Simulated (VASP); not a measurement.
## Li3H2: relaxation of cell and atoms with PBE

Crystal: Li3H2.

```
CELL_PARAMETERS angstrom
5.29677 -1.45307 0.00000
5.29677 1.45307 0.00000
-1.97666 0.00000 7.39131
ATOMIC_POSITIONS crystal
Li 0.86867 0.86867 0.50216
Li 0.13133 0.13133 0.49784
Li 0.59722 0.59722 0.17381
Li 0.40278 0.40278 0.82619
Li 0.85546 0.85546 0.13714
Li 0.14454 0.14454 0.86286
H 0.46582 0.46582 0.35617
H 0.53418 0.53418 0.64383
H 0.25637 0.25637 0.27622
H 0.74363 0.74363 0.72378
```

The cell was generated, and may not be a known phase.

```json
{"Program": "VASP 6.6.1", "Task": "relaxation of cell and atoms", "Functional": "PBE", "Potentials or basis": "VASP PAW PBE potentials, release 64 (Li_sv, H_h)", "Cutoff": "1230 eV", "k mesh": "6 × 6 × 2", "Occupations": "gaussian, width 0.2 eV", "Spin": "no spin polarisation", "Dipole correction": "no", "Further INCAR settings": "ALGO = Normal; EDIFF = 1e-07; IBRION = 2; EDIFFG = -0.08; NSW = 36; ISIF = 3"}
```

```
Relaxed volume                        : 11.16 Å³/atom
Relaxed cell                          : a = 5.793 Å, b = 5.793 Å, c = 8.715 Å, α = 121.03°, β = 121.03°, γ = 26.74°
Space group after relaxing (to 0.1 Å) : C2/m (No. 12)
Energy gained by relaxing             : 182.4 meV/atom
Ionic steps                           : 17
Pressure after relaxing               : 0.1 GPa
Largest force after relaxing          : 0.078 eV/Å
Band gap on the k mesh                : zero (bands 11 and 12 overlap by 2.83 eV)
```

Forces in eV/Å, atoms in the order of the input:
```
Li  -0.042  0.000  0.037
Li   0.042  0.000 -0.037
Li   0.023  0.000  0.003
Li  -0.023  0.000 -0.003
Li   0.067  0.000 -0.041
Li  -0.067  0.000  0.041
H   -0.001  0.000 -0.027
H    0.001  0.000  0.027
H   -0.026  0.000  0.012
H    0.026  0.000 -0.012
```

Stress tensor (GPa, compression positive):
```
0.02 0.00 0.25
0.00 0.13 0.00
0.25 0.00 0.19
```

Step by step:
```
step  energy change (eV)  largest force (eV/Å)  pressure (GPa)  volume (Å³)
   1              0.0000                1.1224           -2.91       113.78
   2             -0.3602                1.0112           -2.47       110.39
   3             -1.0544                0.5230           -0.33       100.47
   4              0.3420                1.5922           10.14        81.78
   5             -1.0975                0.4884            0.63        97.44
   6             -1.1041                0.4533            1.26        95.75
   7             -1.2197                0.4079            0.96        96.50
   8             -1.3097                0.4400            0.57        97.95
   9             -1.4375                0.3090            0.08        99.80
  10             -1.5576                0.4107           -0.38       103.77
  11             -1.6856                0.2249            0.18       104.18
  12             -1.7107                0.1945            0.78       104.36
  13             -1.7653                0.1146            0.24       107.67
  14             -1.7800                0.1623           -0.16       111.20
  15             -1.8063                0.1155           -0.27       112.61
  16             -1.8079                0.1126           -0.29       113.01
  17             -1.8239                0.0784            0.11       111.63
```

Final structure:
```
CELL_PARAMETERS angstrom
5.56769 -1.33968 -0.87683
5.56769 1.33968 -0.87683
-3.41124 0.00000 8.02011
ATOMIC_POSITIONS crystal
Li 0.86574 0.86574 0.51881
Li 0.13426 0.13426 0.48119
Li 0.62609 0.62609 0.19471
Li 0.37391 0.37391 0.80529
Li 0.88224 0.88224 0.17147
Li 0.11776 0.11776 0.82853
H 0.51044 0.51044 0.30983
H 0.48956 0.48956 0.69017
H 0.24135 0.24135 0.35260
H 0.75865 0.75865 0.64740
```

Levels at points of the mesh, in eV from the Fermi level:
| k point | band 9 | band 10 | band 11 | band 12 | band 13 | band 14 |
| --- | --- | --- | --- | --- | --- | --- |
| (0.00, 0.00, 0.00) | -4.55 | -4.06 | -2.21 | -0.65 | 0.92 | 2.45 |
| (0.50, 0.00, 0.00) | -3.18 | -2.74 | 1.67 | 1.88 | 2.29 | 2.72 |
| (0.50, 0.50, 0.00) | -4.98 | -4.92 | -1.14 | -1.13 | 2.42 | 2.53 |
| (0.00, 0.00, 0.50) | -4.56 | -4.00 | -1.93 | -0.70 | 0.66 | 2.27 |
| (0.50, 0.00, 0.50) | -3.15 | -2.79 | 1.34 | 2.14 | 2.61 | 2.95 |
| (0.50, 0.50, 0.50) | -4.93 | -4.89 | -1.34 | -1.16 | 1.84 | 2.35 |

It took 39 min on 1 thread of Intel(R) Xeon(R) 6975P-C (Granite Rapids), with other jobs on the host, peak memory 0.87 GiB.

Caveat: the k points lie up to 0.41 Å⁻¹ apart in the final cell, too coarse for converged energies and pressures of a metal; the relaxation stopped at a loose force limit of 0.08 eV/Å, so its end isn't a converged minimum.
